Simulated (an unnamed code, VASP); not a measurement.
## Mg3Zn2O5: VASP beside the unnamed code

```xyz
10
Lattice="0.0000 -3.0345 0.0000 3.0346 0.0000 0.0000 -1.5172 1.5171 10.7017" Properties=species:S:1:pos:R:3 pbc="T T T"
Mg    1.5173   -1.5173    2.1331
Mg    0.0000    0.0000    0.0000
Mg    0.0001   -0.0001    8.5686
Zn    1.5173   -1.5174    6.4258
Zn    0.0000   -0.0001    4.2759
O     0.0001   -0.0002   10.7017
O     1.5174   -1.5174    8.5930
O     0.0001   -0.0001    6.4439
O     1.5173   -1.5173    4.2578
O     0.0000    0.0000    2.1088
```

Change from the starting cell: cell x1, atoms moved at random (sigma 0.1 Å) and cell strained at random (1.5 %), then relaxed without symmetry.

Alike in both runs: functional PBE; k mesh 4 × 4 × 4; occupations gaussian, width 0.1 eV; no spin polarisation.

The unnamed code relaxed the structure, and its values are those at the end. VASP's run is a single point on that final structure, the one shown.

```csv
,VASP,unnamed code
version,VASP 6.6.1,unnamed code
potentials or method,"VASP PAW PBE potentials, release 64 (Mg, Zn, O)","scalar-relativistic, plane waves, PAW"
plane-wave cutoff (eV),520,420
valence electrons in the cell,60,84
```

|  | VASP | unnamed code | unnamed code less VASP |
| --- | --- | --- | --- |
| gap on the k mesh at the Fermi level (eV) | 2.04 | 2.07 | +0.028 |
| least direct gap on the mesh (eV) | 2.88 | 2.90 | +0.020 |
| pressure (GPa) | -0.1 | -0.1 | +0.03 |
| rms of the force components (eV/Å) | 0.016 | 0.002 | -0.0145 |

VASP's potentials hold 60 valence electrons a cell and the unnamed code's 84, so a difference there can come from the potentials and not from the codes.

The k mesh is coarse, so the values compare programs but aren't converged.

Cost of the runs:

|  | VASP | unnamed code |
| --- | --- | --- |
| wall time | not given | 77 s |
| run on | 1 core | 4 threads |
| processor | Intel Xeon 6975P-C (Granite Rapids) | Intel Xeon at 2.5 GHz (Skylake/Cascade Lake) |
| launch command | `mpirun -np 1 vasp_std > vasp.out` | `dft run input.yaml --threads 4 --pin off --max-ram 8192MiB --backend cpu --events-out ev --progress --plain --runs-dir out` |

Each time is that of a single run on a host shared with other jobs, which can slow it. The unnamed code's time covers its whole relaxation, of 9 steps. The unnamed code was a development build.
